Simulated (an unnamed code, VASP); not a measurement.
# MnCl: VASP beside the unnamed code

File INCAR:

```
SYSTEM = MnCl
PREC = Accurate
ENCUT = 600
EDIFF = 1E-6
ISMEAR = 0
SIGMA = 0.1
LREAL = .False.
LASPH = .True.
NELM = 150
ALGO = Normal
ISIF = 3
LWAVE = .False.
LCHARG = .False.
ISPIN = 2
MAGMOM = 4.37 0
LORBIT = 11
LMAXMIX = 4
GGA = PE
IBRION = 2
NSW = 90
EDIFFG = -0.04
```

The input KPOINTS:

```
Automatic mesh
0
Gamma
  6 6 6
  0 0 0
```

POSCAR

```
MnCl
1.0
    3.4190226428      0.0000000000      0.0000000000
    0.0000000000      3.4190226428      0.0000000000
    0.0000000000      0.0000000000      3.4190226428
Mn Cl
1 1
Direct
    0.0000000000      0.0000000000      0.0000000000
    0.5000000000      0.5000000000      0.5000000000
```

Input for the unnamed code:

```yaml
crystal:
  lattice:
    - [3.4190226428, 0.0, 0.0]
    - [0.0, 3.4190226428, 0.0]
    - [0.0, 0.0, 3.4190226428]
  atoms:
    - { symbol: Mn, position: [0.0, 0.0, 0.0], spin: 4.37 }
    - { symbol: Cl, position: [0.5, 0.5, 0.5] }
basis:
  ecutwfc: 420
kpoints:
  mp_grid: { grid: [6, 6, 6] }
hamiltonian:
  xc: pbe
scf:
  occupations: { method: gaussian, width: 0.1 }
  lower_state_search: "off"
output:
  forces: true
  stress: true
  eigenvalues: true
  populations: true
magnetization:
  spin_polarized: true
relax:
  adjacent_minimum: "off"
  f_tol: 0.04
  max_steps: 70
  cell: { stress_tol: 0.4 }
```

Alike in both runs: task relaxation of cell and atoms; functional PBE; k mesh 6 × 6 × 6; occupations gaussian, width 0.1 eV; collinear spin.

```csv
,VASP,unnamed code
version,VASP 6.6.1,unnamed code
potentials or method,"VASP PAW PBE potentials, release 64 (Mn_pv, Cl), cutoff 600 eV","scalar-relativistic, plane waves, PAW"
valence electrons in the cell,20,22
```

|  | VASP | unnamed code | unnamed code less VASP |
| --- | --- | --- | --- |
| gap on the k mesh at the Fermi level, each at its own relaxed structure (eV) | none | none | - |
| net moment per atom (μB) | 2.03 | 2.03 | 0.000 |
| size of the moment on the site where the two differ most (μB) | 3.77 | 3.80 | +0.027 |
| relaxed volume (Å³/atom) | 16.55 | 16.51 | -0.032 |
| relaxed cell length with the largest relative difference (Å) | 3.211 | 3.208 | -0.0021 |

Site moments also hang on the region over which each program counts them. A gap of «none» marks a metal or a gap that the smearing closes. VASP's potentials hold 20 valence electrons a cell and the unnamed code's 22, so a difference there can come from the potentials and not from the codes.

Noted on VASP's run: the volume moved by over 15 %.

Run times:

|  | VASP | unnamed code |
| --- | --- | --- |
| wall time | not given | 9.2 s |
| run on | 1 core | 1 thread |
| processor | Intel Xeon 8259CL | Arm Neoverse V2 |
| launch command | `mpirun -np 1 vasp_std > vasp.out` | `dft run input.yaml --threads 1 --pin off --max-ram 2560MiB --backend cpu --events-out ev --progress --plain --runs-dir out` |

Each run was timed once on a host shared with other jobs, which can slow it. The unnamed code's time covers its whole relaxation, of 5 steps. The unnamed code was a development build.
